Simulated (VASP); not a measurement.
A run of VASP 6.6.1 is set up as follows.

File INCAR:

```
SYSTEM = CoSi
PREC = Accurate
ENCUT = 520
EDIFF = 1E-7
ISMEAR = 0
SIGMA = 0.1
LREAL = .FALSE.
LASPH = .TRUE.
NELM = 100
ALGO = Fast
ISIF = 2
LWAVE = .FALSE.
LCHARG = .FALSE.
GGA = PE
IBRION = 2
NSW = 50
EDIFFG = -0.01
```

Contents of KPOINTS:

```
regular mesh
0
G
  8 8 8
  0 0 0
```

POSCAR

```
CoSi
1.0
    4.5738773796      0.0000000000      0.0000000000
    0.0000000000      4.5738773796      0.0000000000
    0.0000000000      0.0000000000      4.5738773796
Co Si
4 4
Direct
    0.1416904366      0.1416904366      0.1416904366
    0.3583095634      0.8583095634      0.6416904366
    0.6416904366      0.3583095634      0.8583095634
    0.8583095634      0.6416904366      0.3583095634
    0.8422442631      0.8422442631      0.8422442631
    0.6577557369      0.1577557369      0.3422442631
    0.3422442631      0.6577557369      0.1577557369
    0.1577557369      0.3422442631      0.6577557369
```

Potentials or basis: VASP PAW PBE potentials, release 64 (Co, Si).

Launch:

```console
$ cat potpaw_PBE.64/Co/POTCAR potpaw_PBE.64/Si/POTCAR > POTCAR
$ mpirun -np 1 vasp_std > vasp.out
```

Task: Predict the band gap on the k mesh.

Result: Zero (bands 26 and 27 overlap by 0.18 eV).

Task: What does it give for the energy gained by relaxing?

Result: 0.7 meV/atom.

Final structure:
```cif
data_structure
_symmetry_space_group_name_H-M 'P 1'
_symmetry_Int_Tables_number 1
_cell_length_a 4.5739
_cell_length_b 4.5739
_cell_length_c 4.5739
_cell_angle_alpha 90.000
_cell_angle_beta 90.000
_cell_angle_gamma 90.000
_cell_volume 95.69
loop_
_atom_site_label
_atom_site_type_symbol
_atom_site_fract_x
_atom_site_fract_y
_atom_site_fract_z
_atom_site_occupancy
Co1 Co 0.13841 0.13841 0.13841 1
Co2 Co 0.36159 0.86159 0.63841 1
Co3 Co 0.63841 0.36159 0.86159 1
Co4 Co 0.86159 0.63841 0.36159 1
Si1 Si 0.84108 0.84108 0.84108 1
Si2 Si 0.65892 0.15892 0.34108 1
Si3 Si 0.34108 0.65892 0.15892 1
Si4 Si 0.15892 0.34108 0.65892 1
```

Caveat: the run has no spin polarisation. Spin polarisation is off, so any magnetic state and its effect on volume and gap are missing.

The PBE relaxation behind this (8 atoms in its input) took 15 min of wall time on one MPI rank of virtual AMD Turin. The host was shared with other jobs.
